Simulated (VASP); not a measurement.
# Bi (Im-3m) in VASP: notebook

Bi is run at these levels: PBEsol+D3(BJ); tasks: single point.

Program: VASP 6.6.1. These are calculated values, not measurements. Logs are shortened: lines on timing, memory, paths and dates and some standing lists are left out, and cuts for length are marked.

### 1 The cell of the first run

The structure is cubic, space group Im-3m (No. 229). Conventional cell: a = 3.960 Å, b = 3.960 Å, c = 3.960 Å, α = 90.00°, β = 90.00°, γ = 90.00°. Within 4.5 Å of Bi (site symmetry m-3m) lie 14 Bi at 3.43 to 3.96 Å.

This isn't the form of Bi at room conditions, which is rhombohedral.

### 2 Single point, PBEsol+D3(BJ) (31.05 Å³/atom)

Input file INCAR:

```
SYSTEM = Bi
ALGO = Normal ; EDIFF = 1E-6
ENCUT = 500 ; GGA = PS
GGA_COMPAT = .False. ; ISIF = 2
ISMEAR = 0 ; IVDW = 12
LASPH = .True. ; LCHARG = .False.
LREAL = .False. ; LWAVE = .False.
NBANDS = 14 ; NELM = 120
PREC = Accurate ; SIGMA = 0.1
```

Input file KPOINTS:

```
k-points
0
Gamma
  16 16 16
  0 0 0
```

Input file POSCAR:

```
Bi
1.0
   -1.9799347329      1.9799347329      1.9799347329
    1.9799347329     -1.9799347329      1.9799347329
    1.9799347329      1.9799347329     -1.9799347329
Bi
1
Direct
    0.0000000000      0.0000000000      0.0000000000
```

Potentials or basis: VASP PAW PBE potentials, release 64 (Bi_d).

The run is started by

```
> cat potpaw_PBE.64/Bi_d/POTCAR > POTCAR
> mpirun -np 1 vasp_std > vasp.out
```

OUTCAR:

```text
SYSTEM = Bi
   EDIFF = 1E-6
   ENCUT = 500
   GGA = PS
   ISIF = 2
   ISMEAR = 0
   IVDW = 12
   LASPH = .True.
   LREAL = .False.
   NELM = 120
   PREC = Accurate
 IVDW          = 12

 ion  position               nearest neighbor table
   1  0.000  0.000  0.000-

  LATTYP: Found a body centered cubic cell.
 ALAT       =     3.9598694658

  Lattice vectors:

 A1 = (  -1.9799347329,   1.9799347329,   1.9799347329)
 A2 = (   1.9799347329,  -1.9799347329,   1.9799347329)
 A3 = (   1.9799347329,   1.9799347329,  -1.9799347329)

Analysis of symmetry for initial positions (statically):
=====================================================================
 Subroutine PRICEL returns:
 Original cell was already a primitive cell.

 Routine SETGRP: Setting up the symmetry group for a
 body centered cubic supercell.

 Subroutine GETGRP returns: Found 48 space group operations
 (whereof 48 operations were pure point group operations)
 out of a pool of 48 trial point group operations.

The static configuration has the point symmetry O_h .

Analysis of symmetry for dynamics (positions and initial velocities):
=====================================================================
 Subroutine PRICEL returns:
 Original cell was already a primitive cell.

 Routine SETGRP: Setting up the symmetry group for a
 body centered cubic supercell.

 Subroutine GETGRP returns: Found 48 space group operations
 (whereof 48 operations were pure point group operations)
 out of a pool of 48 trial point group operations.

The dynamic configuration has the point symmetry O_h .

 Subroutine INISYM returns: Found 48 space group operations
 (whereof 48 operations are pure point group operations),
 and found     1 'primitive' translations

----------------------------------------------------------------------------------------

                                     Primitive cell

  volume of cell :      31.0465

  direct lattice vectors                    reciprocal lattice vectors
    -1.979934733  1.979934733  1.979934733     0.000000000  0.252533577  0.252533577
     1.979934733 -1.979934733  1.979934733     0.252533577  0.000000000  0.252533577
     1.979934733  1.979934733 -1.979934733     0.252533577  0.252533577  0.000000000

  length of vectors
     3.429347553  3.429347553  3.429347553     0.357136409  0.357136409  0.357136409

  position of ions in fractional coordinates (direct lattice)
     0.000000000  0.000000000  0.000000000

  ion indices of the primitive-cell ions
   primitive index   ion index
                 1           1

----------------------------------------------------------------------------------------

 KPOINTS: k-points

Automatic generation of k-mesh.
 Grid dimensions read from file:
 generate k-points for:   16   16   16

 Generating k-lattice:

  Cartesian coordinates                     Fractional coordinates (reciprocal lattice)
     0.000000000  0.015783349  0.015783349     0.062500000  0.000000000  0.000000000
     0.015783349  0.000000000  0.015783349     0.000000000  0.062500000  0.000000000
     0.015783349  0.015783349  0.000000000     0.000000000  0.000000000  0.062500000

  Length of vectors
     0.022321026  0.022321026  0.022321026

  Shift w.r.t. Gamma in fractional coordinates (k-lattice)
     0.000000000  0.000000000  0.000000000

 Subroutine IBZKPT returns following result:
 ===========================================

 Found    145 irreducible k-points:

 Following reciprocal coordinates:
            Coordinates               Weight
  0.000000  0.000000  0.000000      1.000000
  0.062500  0.000000  0.000000     12.000000
  0.125000  0.000000  0.000000     12.000000
  0.187500  0.000000  0.000000     12.000000
  0.250000  0.000000  0.000000     12.000000
  0.312500  0.000000  0.000000     12.000000
[... 16 lines left out ...]
  0.187500  0.187500  0.000000     24.000000
  0.250000  0.187500 -0.000000     48.000000
 [... further k-points ...]
   k-points           NKPTS =    145   k-points in BZ     NKDIM =    145   number of bands    NBANDS=     14
   number of dos      NEDOS =    301   number of ions     NIONS =      1
   total plane-waves  NPLWV =  21952
   dimension x,y,z NGX =    28 NGY =   28 NGZ =   28
   dimension x,y,z NGXF=    56 NGYF=   56 NGZF=   56
   ions per type =               1
   NGX,Y,Z   is equivalent  to a cutoff of  13.57, 13.57, 13.57 a.u.
   NGXF,Y,Z  is equivalent  to a cutoff of  27.15, 27.15, 27.15 a.u.
 SYSTEM =  Bi
   PREC   = accura    normal or accurate (medium, high low for compatibility)
   ISTART =      0    job   : 0-new  1-cont  2-samecut
   ICHARG =      2    charge: 1-file 2-atom 10-const
   ISPIN  =      1    spin polarized calculation?
   LNONCOLLINEAR =      F non collinear calculations
   LSORBIT =      F    spin-orbit coupling
   LASPH  =      T    aspherical Exc in radial PAW
   ENCUT  =  500.0 eV  36.75 Ry    6.06 a.u.   6.25  6.25  6.25*2*pi/ulx,y,z
   NELM   =    120;   NELMIN=  2; NELMDL= -5     # of ELM steps
   EDIFF  = 0.1E-05   stopping-criterion for ELM
   LREAL  =      F    real-space projection
   EDIFFG = 0.1E-04   stopping-criterion for IOM
   NSW    =      0    number of steps for IOM
   IBRION =     -1    ionic relax: 0-MD 1-quasi-New 2-CG
   NFREE  =      0    steps in history (QN), initial steepest desc. (CG)
   ISIF   =      2    stress and relaxation
   ISYM   =      2    0-nonsym 1-usesym 2-fastsym
   POTIM  = 0.5000    time-step for ionic-motion
   TEBEG  =    0.0;   TEEND  =   0.0 temperature during run
   PSTRESS=    0.0 pullay stress
   NELECT =      15.0000    total number of electrons
   NUPDOWN=      -1.0000    fix difference up-down
   EMIN   =  10.00;   EMAX   =-10.00  energy-range for DOS
   EFERMI =   0.00;   METHOD = LEGACY
   ISMEAR =     0;   SIGMA  =   0.10  broadening in eV -4-tet -1-fermi 0-gaus
   EFERMI_NEDOS =   21; number of points for ismear=-14 and -15
   IALGO  =     38    algorithm
   IMIX   =      4    mixing-type and parameters
     AMIX     =   0.40;   BMIX     =  1.00
     AMIX_MAG =   1.60;   BMIX_MAG =  1.00
  volume/ion in A,a.u.               =      31.05       209.51
  Fermi-wavevector in a.u.,A,eV,Ry     =   1.284599  2.427541 22.452274  1.650196
  Thomas-Fermi vector in A             =   2.416784
   LORBIT       =      0    0 simple, 1 ext, 2 COOP (PROOUT), +10 PAW based schemes
   GGA     = PS    functional components
   LHFCALC =     F    Hartree Fock is set to
   AEXX    =    0.0000 exact exchange contribution
   IVDW    =    12    specifies the selected vdW correction
   LEPSILON=     F    determine dielectric tensor
   LRPA    =     F    only Hartree local field effects (RPA)
 non-spin polarized calculation
 Gauss-broadening in eV      SIGMA  =   0.10
  energy-cutoff  :      500.00
  volume of cell :       31.05
 maximum number of plane-waves:       802
 NGX is ok and might be reduce to    28

 number of electron      14.9999994 magnetization

 Free energy of the ion-electron system (eV)
  ---------------------------------------------------
  ext. energy  EPLUGINS =         0.00000000
  ---------------------------------------------------
  free energy    TOTEN  =        -4.21308885 eV

  energy without entropy =       -4.20870747  energy(sigma->0) =       -4.21089816

 E-fermi :   7.7509     XC(G=0): -10.4506

 val. band max:        7.7398202904   @ k =   0.2500   0.2500   0.1250
 cond. band min:       7.7599366704   @ k =  -0.1875   0.2500   0.0625
 fundamental gap:      0.0201163800
 Fermi energy:         7.7508571456

 k-point     1 :       0.0000    0.0000    0.0000
  band No.  band energies     occupation
      1     -15.1778      2.00000
      2     -15.1778      2.00000
      3     -15.1778      2.00000
      4     -15.0470      2.00000
      5     -15.0470      2.00000
      6      -5.7737      2.00000
      7      12.9074      0.00000
      8      12.9074      0.00000
      9      12.9074      0.00000
     10      16.9035      0.00000
     11      18.2512      0.00000
     12      18.2512      0.00000
     13      18.2512      0.00000
     14      19.4821      0.00000

 k-point     2 :       0.0625    0.0000    0.0000
  band No.  band energies     occupation
      1     -15.1793      2.00000
      2     -15.1751      2.00000
      3     -15.1698      2.00000
      4     -15.0488      2.00000
      5     -15.0473      2.00000
      6      -5.7022      2.00000
      7      12.1112      0.00000
      8      12.6818      0.00000
      9      12.8418      0.00000
     10      17.2697      0.00000
     11      17.7404      0.00000
     12      17.8365      0.00000
     13      18.1240      0.00000
     14      19.7994      0.00000

 k-point     3 :       0.1250    0.0000    0.0000
  band No.  band energies     occupation
      1     -15.1837      2.00000
      2     -15.1679      2.00000
      3     -15.1470      2.00000
      4     -15.0537      2.00000
      5     -15.0482      2.00000
      6      -5.4890      2.00000
      7      10.5049      0.00000
      8      12.1222      0.00000
      9      12.6510      0.00000
     10      16.3676      0.00000
     11      17.2063      0.00000
     12      17.9742      0.00000
     13      18.6868      0.00000
     14      20.5872      0.00000

 k-point     4 :       0.1875    0.0000    0.0000
  band No.  band energies     occupation
      1     -15.1903      2.00000
      2     -15.1586      2.00000
      3     -15.1126      2.00000
      4     -15.0597      2.00000
      5     -15.0494      2.00000
      6      -5.1389      2.00000
      7       8.7333      0.00000
      8      11.4316      0.00000
      9      12.3624      0.00000
     10      15.5211      0.00000
     11      16.6399      0.00000
     12      18.0252      0.00000
     13      19.4053      0.00000
     14      21.7705      0.00000

 k-point     5 :       0.2500    0.0000    0.0000
  band No.  band energies     occupation
      1     -15.1980      2.00000
      2     -15.1509      2.00000
      3     -15.0717      2.00000
      4     -15.0641      2.00000
      5     -15.0509      2.00000
      6      -4.6634      2.00000
      7       7.0012      2.00000
      8      10.7531      0.00000
      9      12.0289      0.00000
     10      14.8536      0.00000
     11      16.1725      0.00000
[... 276 lines left out ...]
 k-point    22 :       0.4375    0.1250    0.0000
  band No.  band energies     occupation
      1     -15.2046      2.00000
      2     -15.1432      2.00000
      3     -15.0597      2.00000
      4     -15.0549      2.00000
      5     -14.9756      2.00000
      6      -2.5905      2.00000
      7       2.9394      2.00000
      8       7.9868      0.00085
      9      10.5427      0.00000
     10      14.7723      0.00000
     11      17.1364      0.00000
     12      19.4602      0.00000
     13      20.5721      0.00000
     14      25.3806      0.00000

 k-point    23 :       0.1875    0.1875    0.0000
  band No.  band energies     occupation
      1     -15.1882      2.00000
      2     -15.1458      2.00000
      3     -15.0695      2.00000
      4     -15.0574      2.00000
      5     -15.0319      2.00000
      6      -3.9629      2.00000
      7       5.7874      2.00000
      8       8.5397      0.00000
      9      11.0103      0.00000
     10      15.8390      0.00000
     11      16.7588      0.00000
     12      19.3253      0.00000
     13      20.4467      0.00000
     14      22.1213      0.00000

 k-point    24 :       0.2500    0.1875   -0.0000
  band No.  band energies     occupation
      1     -15.1903      2.00000
      2     -15.1364      2.00000
      3     -15.0673      2.00000
      4     -15.0604      2.00000
      5     -15.0112      2.00000
      6      -3.3998      2.00000
      7       4.7750      2.00000
      8       7.6545      1.82703
      9      10.6837      0.00000
     10      15.6931      0.00000
     11      17.1528      0.00000
     12      19.4290      0.00000
     13      21.5514      0.00000
     14      21.9450      0.00000

 [... further k-points ...]

------------------------ aborting loop because EDIFF is reached ----------------------------------------

 Edisp (eV)   -0.52449

 E8    (eV) :    -0.3751

  FORCE on cell =-STRESS in cart. coord.  units (eV):
  Direction    XX          YY          ZZ          XY          YZ          ZX
  --------------------------------------------------------------------------------------
  -------------------------------------------------------------------------------------
  Total      -0.93543    -0.93543    -0.93543    -0.00000     0.00000    -0.00000
  in kB     -48.27351   -48.27351   -48.27351    -0.00000     0.00000    -0.00000
  external pressure =      -48.27 kB  Pullay stress =        0.00 kB

 VOLUME and BASIS-vectors are now :
 -----------------------------------------------------------------------------
  energy-cutoff  :      500.00
  volume of cell :       31.05
      direct lattice vectors                 reciprocal lattice vectors
    -1.979934733  1.979934733  1.979934733     0.000000000  0.252533577  0.252533577
     1.979934733 -1.979934733  1.979934733     0.252533577  0.000000000  0.252533577
     1.979934733  1.979934733 -1.979934733     0.252533577  0.252533577  0.000000000

 POSITION                                       TOTAL-FORCE (eV/Angst)
 -----------------------------------------------------------------------------------
      0.00000      0.00000      0.00000        -0.000000      0.000000      0.000000
 -----------------------------------------------------------------------------------
    total drift:                                0.000000     -0.000000     -0.000000

  FREE ENERGIE OF THE ION-ELECTRON SYSTEM (eV)
  ---------------------------------------------------
  free  energy   TOTEN  =        -4.7375744949 eV

  energy  without entropy=       -4.7331931153  energy(sigma->0) =       -4.73538381
```

Run time: 44 s. Hardware: 1 thread of Intel Xeon (Emerald Rapids), shared host; peak memory 0.2 GiB.

What came out:

```yaml
Free_energy: -4.7376 eV
Pressure: -4.8 GPa
Band_gap_on_the_k_mesh: zero (an odd number of electrons rules out a gap without spin polarisation)
Dispersion_energy_per_atom: -0.524 eV
```

Caveat: the cell stands under tension; the PAW data sets were made with another functional, which shifts forces and pressure a little; spin-orbit coupling is left out, which moves the levels of the heavy elements.

### 3 Single point, PBEsol+D3(BJ)

This run uses another cell than the first one, of 28.48 Å³/atom.

Input file INCAR:

```
PREC     = Accurate       # precision mode
ENCUT    = 500            # plane-wave cutoff, eV
EDIFF    = 1E-6           # SCF threshold, eV
ISMEAR   = 0              # smearing method
SIGMA    = 0.1            # smearing width, eV
LREAL    = F              # projectors in reciprocal space
LASPH    = T              # aspherical terms in the spheres
NELM     = 120            # most SCF steps
ALGO     = Normal         # electronic algorithm
ISIF     = 2              # what is computed and relaxed
LWAVE    = F              # write WAVECAR
LCHARG   = T              # write CHGCAR
GGA      = PS             # functional
IVDW     = 12             # dispersion correction
LELF     = T              # ELF
LVHAR    = T            
NBANDS   = 14             # bands
GGA_COMPAT= F
```

Input file KPOINTS:

```
regular mesh
0
Gamma
  16 16 16
```

Input file POSCAR:

```
Bi
1.0
   -1.9238684606      1.9238684606      1.9238684606
    1.9238684606     -1.9238684606      1.9238684606
    1.9238684606      1.9238684606     -1.9238684606
Bi
1
Direct
    0.0000000000      0.0000000000      0.0000000000
```

Potentials or basis: VASP PAW PBE potentials, release 64 (Bi_d).

The run is started by

```
> cat potpaw_PBE.64/Bi_d/POTCAR > POTCAR
> mpirun -np 1 vasp_std > vasp.out
```

It took 20 s on 1 thread of Intel Xeon (Emerald Rapids), shared host; peak memory 0.18 GiB.

Results (log left out):

```
Free energy                : -4.7791 eV
Pressure                   : -0.1 GPa
Band gap on the k mesh     : zero (an odd number of electrons rules out a gap without spin polarisation)
Dispersion energy per atom : -0.574 eV
```

Levels at points of the mesh, in eV from the Fermi level:
```csv
k point,band 5,band 6,band 7,band 8,band 9,band 10
"(0.00, 0.00, 0.00)",-22.84,-14.17,5.80,5.80,5.80,10.33
"(0.50, 0.00, 0.00)",-22.73,-10.59,-5.61,1.76,3.71,6.31
"(0.50, 0.50, 0.50)",-22.76,-8.06,-2.00,-2.00,-2.00,3.45
```

Caveat: the PAW data sets were made with another functional, which shifts forces and pressure a little; spin-orbit coupling is left out, which moves the levels of the heavy elements.

The gap in the log of VASP goes by the Fermi energy; the results here count the filled bands.